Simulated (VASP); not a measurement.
# KScTe2 (Pmmn) in VASP: single point with PBE

Aim: the single point of KScTe2 with PBE.

Everything below comes from runs of VASP 6.6.1. Logs are shortened: lines on timing, memory, paths and dates and some standing lists are left out, and cuts for length are marked.

**1. The cell of the first run**

The structure is orthorhombic, space group Pmmn (No. 59). The conventional cell has a = 4.222 Å, b = 6.352 Å, c = 9.778 Å, α = 90.00°, β = 90.00°, γ = 90.00°. K (site symmetry mm2) has 6 Te at 3.27 to 3.59 Å and 6 K at 4.22 to 4.35 Å within 4.4 Å. Te (site symmetry mm2) has 2 Sc at 2.88 Å and 4 K at 3.27 to 3.55 Å within 3.8 Å. Te (site symmetry mm2) has 4 Sc at 2.94 to 3.18 Å and 2 K at 3.59 Å and 11 Te at 4.01 to 4.37 Å within 4.4 Å. Within 3.8 Å of Sc (site symmetry mm2) lie 6 Te at 2.88 to 3.18 Å.

**2. Single point, PBE**

Contents of INCAR:

```
ALGO = Normal
EDIFF = 1E-6
ENCUT = 520
GGA = PE
ISIF = 2
ISMEAR = 0
LASPH = True
LCHARG = False
LREAL = False
LWAVE = False
NBANDS = 42
NELM = 60
PREC = Accurate
SIGMA = 0.01
```

Contents of KPOINTS:

```
k-points
0
Gamma
  6 4 4
```

Contents of POSCAR:

```
KScTe2
1.0
    4.2220368863      0.0000000000      0.0000000000
    0.0000000000      6.3516856596      0.0000000000
    0.0000000000      0.0000000000      9.7783841378
K Te Sc
2 4 2
Direct
    0.0000000000      0.0000000000      0.8934384404
    0.5000000000      0.5000000000      0.1065615596
    0.0000000000      0.5000000000      0.8140983264
    0.5000000000      0.0000000000      0.1859016736
    0.0000000000      0.5000000000      0.4040977094
    0.5000000000      0.0000000000      0.5959022906
    0.0000000000      0.0000000000      0.3859551070
    0.5000000000      0.5000000000      0.6140448930
```

Potentials or basis: VASP PAW PBE potentials, release 64 (K_sv, Te, Sc_sv).

Command:

```console
> cat potpaw_PBE.64/K_sv/POTCAR potpaw_PBE.64/Te/POTCAR potpaw_PBE.64/Sc_sv/POTCAR > POTCAR
> mpirun -np 1 vasp_std > vasp.out
```

OUTCAR:

```text
EDIFF = 1E-6
   ENCUT = 520
   GGA = PE
   ISIF = 2
   ISMEAR = 0
   LASPH = True
   LREAL = False
   NELM = 60
   PREC = Accurate

 ion  position               nearest neighbor table
   1  0.000  0.000  0.893-   3 3.27   3 3.27   4 3.55   4 3.55   6 3.59   6 3.59
   2  0.500  0.500  0.107-   4 3.27   4 3.27   3 3.55   3 3.55   5 3.59   5 3.59
   3  0.000  0.500  0.814-   8 2.88   8 2.88   1 3.27   1 3.27   2 3.55   2 3.55
   4  0.500  0.000  0.186-   7 2.88   7 2.88   2 3.27   2 3.27   1 3.55   1 3.55
   5  0.000  0.500  0.404-   8 2.94   8 2.94   7 3.18   7 3.18   2 3.59   2 3.59
   6  0.500  0.000  0.596-   7 2.94   7 2.94   8 3.18   8 3.18   1 3.59   1 3.59
   7  0.000  0.000  0.386-   4 2.88   4 2.88   6 2.94   6 2.94   5 3.18   5 3.18
   8  0.500  0.500  0.614-   3 2.88   3 2.88   5 2.94   5 2.94   6 3.18   6 3.18

  LATTYP: Found a simple orthorhombic cell.
 ALAT       =     4.2220368863
 B/A-ratio  =     1.5044126403
 C/A-ratio  =     2.3160347484

  Lattice vectors:

 A1 = (   4.2220368863,   0.0000000000,   0.0000000000)
 A2 = (   0.0000000000,   6.3516856596,   0.0000000000)
 A3 = (   0.0000000000,   0.0000000000,   9.7783841378)

Analysis of symmetry for initial positions (statically):
=====================================================================
 Subroutine PRICEL returns:
 Original cell was already a primitive cell.

 Routine SETGRP: Setting up the symmetry group for a
 simple orthorhombic supercell.

 Subroutine GETGRP returns: Found  8 space group operations
 (whereof  4 operations were pure point group operations)
 out of a pool of  8 trial point group operations.

The static configuration has the point symmetry C_2v.
 The point group associated with its full space group is D_2h.

Analysis of symmetry for dynamics (positions and initial velocities):
=====================================================================
 Subroutine PRICEL returns:
 Original cell was already a primitive cell.

 Routine SETGRP: Setting up the symmetry group for a
 simple orthorhombic supercell.

 Subroutine GETGRP returns: Found  8 space group operations
 (whereof  4 operations were pure point group operations)
 out of a pool of  8 trial point group operations.

The dynamic configuration has the point symmetry C_2v.
 The point group associated with its full space group is D_2h.

 Subroutine INISYM returns: Found  8 space group operations
 (whereof  4 operations are pure point group operations),
 and found     1 'primitive' translations

----------------------------------------------------------------------------------------

                                     Primitive cell

  volume of cell :     262.2274

  direct lattice vectors                    reciprocal lattice vectors
     4.222036886  0.000000000  0.000000000     0.236852502  0.000000000  0.000000000
     0.000000000  6.351685660  0.000000000     0.000000000  0.157438522  0.000000000
     0.000000000  0.000000000  9.778384138     0.000000000  0.000000000  0.102266385

  length of vectors
     4.222036886  6.351685660  9.778384138     0.236852502  0.157438522  0.102266385

  position of ions in fractional coordinates (direct lattice)
     0.000000000  0.000000000  0.893438440
     0.500000000  0.500000000  0.106561560
     0.000000000  0.500000000  0.814098326
     0.500000000  0.000000000  0.185901674
     0.000000000  0.500000000  0.404097709
     0.500000000  0.000000000  0.595902291
     0.000000000  0.000000000  0.385955107
     0.500000000  0.500000000  0.614044893

  ion indices of the primitive-cell ions
   primitive index   ion index
                 1           1
                 2           2
                 3           3
                 4           4
                 5           5
                 6           6
                 7           7
                 8           8

----------------------------------------------------------------------------------------

 KPOINTS: k-points

Automatic generation of k-mesh.
 Grid dimensions read from file:
 generate k-points for:    6    4    4

 Generating k-lattice:

  Cartesian coordinates                     Fractional coordinates (reciprocal lattice)
     0.039475417  0.000000000  0.000000000     0.166666667  0.000000000  0.000000000
     0.000000000  0.039359630  0.000000000     0.000000000  0.250000000  0.000000000
     0.000000000  0.000000000  0.025566596     0.000000000  0.000000000  0.250000000

  Length of vectors
     0.039475417  0.039359630  0.025566596

  Shift w.r.t. Gamma in fractional coordinates (k-lattice)
     0.000000000  0.000000000  0.000000000

 Subroutine IBZKPT returns following result:
 ===========================================

 Found     36 irreducible k-points:

 Following reciprocal coordinates:
            Coordinates               Weight
  0.000000  0.000000  0.000000      1.000000
  0.166667  0.000000  0.000000      2.000000
  0.333333  0.000000  0.000000      2.000000
  0.500000  0.000000  0.000000      1.000000
  0.000000  0.250000  0.000000      2.000000
  0.166667  0.250000  0.000000      4.000000
[... 16 lines left out ...]
  0.333333  0.500000  0.250000      4.000000
  0.500000  0.500000  0.250000      2.000000
 [... further k-points ...]
   k-points           NKPTS =     36   k-points in BZ     NKDIM =     36   number of bands    NBANDS=     42
   number of dos      NEDOS =    301   number of ions     NIONS =      8
   total plane-waves  NPLWV = 122880
   dimension x,y,z NGX =    32 NGY =   48 NGZ =   80
   dimension x,y,z NGXF=    64 NGYF=   96 NGZF=  160
   ions per type =               2   4   2
   NGX,Y,Z   is equivalent  to a cutoff of  12.60, 12.56, 13.60 a.u.
   NGXF,Y,Z  is equivalent  to a cutoff of  25.20, 25.13, 27.20 a.u.
 SYSTEM =  unknown system
   PREC   = accura    normal or accurate (medium, high low for compatibility)
   ISTART =      0    job   : 0-new  1-cont  2-samecut
   ICHARG =      2    charge: 1-file 2-atom 10-const
   ISPIN  =      1    spin polarized calculation?
   LNONCOLLINEAR =      F non collinear calculations
   LSORBIT =      F    spin-orbit coupling
   LASPH  =      T    aspherical Exc in radial PAW
   ENCUT  =  520.0 eV  38.22 Ry    6.18 a.u.   7.85 11.81 18.18*2*pi/ulx,y,z
   NELM   =     60;   NELMIN=  2; NELMDL= -5     # of ELM steps
   EDIFF  = 0.1E-05   stopping-criterion for ELM
   LREAL  =      F    real-space projection
   EDIFFG = 0.1E-04   stopping-criterion for IOM
   NSW    =      0    number of steps for IOM
   IBRION =     -1    ionic relax: 0-MD 1-quasi-New 2-CG
   NFREE  =      0    steps in history (QN), initial steepest desc. (CG)
   ISIF   =      2    stress and relaxation
   ISYM   =      2    0-nonsym 1-usesym 2-fastsym
   POTIM  = 0.5000    time-step for ionic-motion
   TEBEG  =    0.0;   TEEND  =   0.0 temperature during run
   PSTRESS=    0.0 pullay stress
   NELECT =      64.0000    total number of electrons
   NUPDOWN=      -1.0000    fix difference up-down
   EMIN   =  10.00;   EMAX   =-10.00  energy-range for DOS
   EFERMI =   0.00;   METHOD = LEGACY
   ISMEAR =     0;   SIGMA  =   0.01  broadening in eV -4-tet -1-fermi 0-gaus
   EFERMI_NEDOS =   21; number of points for ismear=-14 and -15
   IALGO  =     38    algorithm
   IMIX   =      4    mixing-type and parameters
     AMIX     =   0.40;   BMIX     =  1.00
     AMIX_MAG =   1.60;   BMIX_MAG =  1.00
  volume/ion in A,a.u.               =      32.78       221.20
  Fermi-wavevector in a.u.,A,eV,Ry     =   1.023078  1.933337 14.241065  1.046689
  Thomas-Fermi vector in A             =   2.156792
   LORBIT       =      0    0 simple, 1 ext, 2 COOP (PROOUT), +10 PAW based schemes
   GGA     = PE    functional components
   LHFCALC =     F    Hartree Fock is set to
   AEXX    =    0.0000 exact exchange contribution
   IVDW    =     0    specifies the selected vdW correction
   LEPSILON=     F    determine dielectric tensor
   LRPA    =     F    only Hartree local field effects (RPA)
 non-spin polarized calculation
 Gauss-broadening in eV      SIGMA  =   0.01
  energy-cutoff  :      520.00
  volume of cell :      262.23
 maximum number of plane-waves:      7120
 NGX is ok and might be reduce to    32

 number of electron      64.0000000 magnetization

 Free energy of the ion-electron system (eV)
  ---------------------------------------------------
  ext. energy  EPLUGINS =         0.00000000
  ---------------------------------------------------
  free energy    TOTEN  =       -36.65865969 eV

  energy without entropy =      -36.65865969  energy(sigma->0) =      -36.65865969

 E-fermi :   3.5515     XC(G=0):  -8.5995

 val. band max:        3.4668597941   @ k =   0.0000   0.0000   0.0000
 cond. band min:       4.2485018605   @ k =   0.5000   0.0000   0.0000
 fundamental gap:      0.7816420664
 Fermi energy:         3.5515112946

 k-point     1 :       0.0000    0.0000    0.0000
  band No.  band energies     occupation
      1     -46.8446      2.00000
      2     -46.8440      2.00000
      3     -26.7079      2.00000
      4     -26.6992      2.00000
      5     -25.5287      2.00000
      6     -25.5212      2.00000
[... 34 lines left out ...]
     41       6.3465      0.00000
     42       6.5116      0.00000

 k-point     2 :       0.1667    0.0000    0.0000
  band No.  band energies     occupation
      1     -46.8444      2.00000
      2     -46.8439      2.00000
      3     -26.7058      2.00000
      4     -26.6983      2.00000
      5     -25.5279      2.00000
      6     -25.5214      2.00000
[... 34 lines left out ...]
     41       6.1283      0.00000
     42       6.2091      0.00000

 k-point     3 :       0.3333    0.0000    0.0000
  band No.  band energies     occupation
      1     -46.8440      2.00000
      2     -46.8436      2.00000
      3     -26.7013      2.00000
      4     -26.6970      2.00000
      5     -25.5260      2.00000
      6     -25.5222      2.00000
[... 897 lines left out ...]
      4     -26.6991      2.00000
      5     -25.5242      2.00000
      6     -25.5242      2.00000
[... 34 lines left out ...]
     41       6.4803      0.00000
     42       6.4803      0.00000

 k-point    24 :       0.5000    0.5000    0.2500
  band No.  band energies     occupation
      1     -46.8436      2.00000
      2     -46.8436      2.00000
      3     -26.6977      2.00000
      4     -26.6977      2.00000
      5     -25.5240      2.00000
      6     -25.5240      2.00000
[... 34 lines left out ...]
     41       6.5083      0.00000
     42       6.5083      0.00000

 [... further k-points ...]
[... 5 lines left out ...]
  --------------------------------------------------------------------------------------
  -------------------------------------------------------------------------------------
  Total        0.6840819      0.5173216      0.9302088      0.0000000      0.0000000      0.0000000
  in kB        4.1796563      3.1607712      5.6834614      0.0000000      0.0000000      0.0000000
  external PRESSURE =       4.3412963 kB  Pullay stress =       0.0000000 kB

 VOLUME and BASIS-vectors are now :
 -----------------------------------------------------------------------------
  energy-cutoff  :      520.00
  volume of cell :      262.23
      direct lattice vectors                 reciprocal lattice vectors
     4.222036886  0.000000000  0.000000000     0.236852502  0.000000000  0.000000000
     0.000000000  6.351685660  0.000000000     0.000000000  0.157438522  0.000000000
     0.000000000  0.000000000  9.778384138     0.000000000  0.000000000  0.102266385

 POSITION                                       TOTAL-FORCE (eV/Angst)
 -----------------------------------------------------------------------------------
      0.00000      0.00000      8.73638         0.000000      0.000000     -0.001462
      2.11102      3.17584      1.04200         0.000000      0.000000      0.001462
      0.00000      3.17584      7.96057         0.000000      0.000000     -0.004176
      2.11102      0.00000      1.81782         0.000000      0.000000      0.004176
      0.00000      3.17584      3.95142         0.000000      0.000000     -0.019497
      2.11102      0.00000      5.82696         0.000000      0.000000      0.019497
      0.00000      0.00000      3.77402         0.000000      0.000000      0.022821
      2.11102      3.17584      6.00437         0.000000      0.000000     -0.022821
 -----------------------------------------------------------------------------------
    total drift:                                0.000000     -0.000000      0.000000

  FREE ENERGIE OF THE ION-ELECTRON SYSTEM (eV)
  ---------------------------------------------------
  free  energy   TOTEN  =       -36.6586596934 eV

  energy  without entropy=      -36.6586596934  energy(sigma->0) =      -36.65865969
```

Wall time 13 min (1 thread of Intel Xeon 8259CL, shared host); peak memory 0.57 GiB.

Results:

```
Free energy            : -36.6587 eV
Pressure               : 0.4 GPa
Largest force          : 0.023 eV/Å
Band gap on the k mesh : 0.78 eV (least direct gap 0.79 eV)
```

Forces on the atoms (eV/Å):
```
K    0.000  0.000 -0.001
K    0.000  0.000  0.001
Te   0.000  0.000 -0.004
Te   0.000  0.000  0.004
Te   0.000  0.000 -0.019
Te   0.000  0.000  0.019
Sc   0.000  0.000  0.023
Sc   0.000  0.000 -0.023
```

Levels at points of the mesh, in eV from the valence-band top:
| k point | band 30 | band 31 | band 32 | band 33 | band 34 | band 35 |
| --- | --- | --- | --- | --- | --- | --- |
| (0.00, 0.00, 0.00) | -0.48 | -0.22 | 0.00 | 0.79 | 1.12 | 1.13 |
| (0.50, 0.00, 0.00) | -1.49 | -1.13 | -1.13 | 0.78 | 0.78 | 1.53 |
| (0.00, 0.50, 0.00) | -0.88 | -0.70 | -0.70 | 1.02 | 1.02 | 1.68 |
| (0.50, 0.50, 0.00) | -1.65 | -1.28 | -1.28 | 1.43 | 1.43 | 1.61 |
| (0.00, 0.00, 0.50) | -1.00 | -0.36 | -0.08 | 0.91 | 1.12 | 1.13 |
| (0.50, 0.00, 0.50) | -1.46 | -1.16 | -1.16 | 0.87 | 0.87 | 1.54 |
| (0.00, 0.50, 0.50) | -0.75 | -0.74 | -0.74 | 1.10 | 1.10 | 1.67 |
| (0.50, 0.50, 0.50) | -1.65 | -1.19 | -1.19 | 1.41 | 1.41 | 1.58 |

Caveat: semilocal functionals underestimate gaps, and a narrow one can read as zero; spin-orbit coupling is left out, which moves the levels of the heavy elements. A k mesh can miss the band edges.
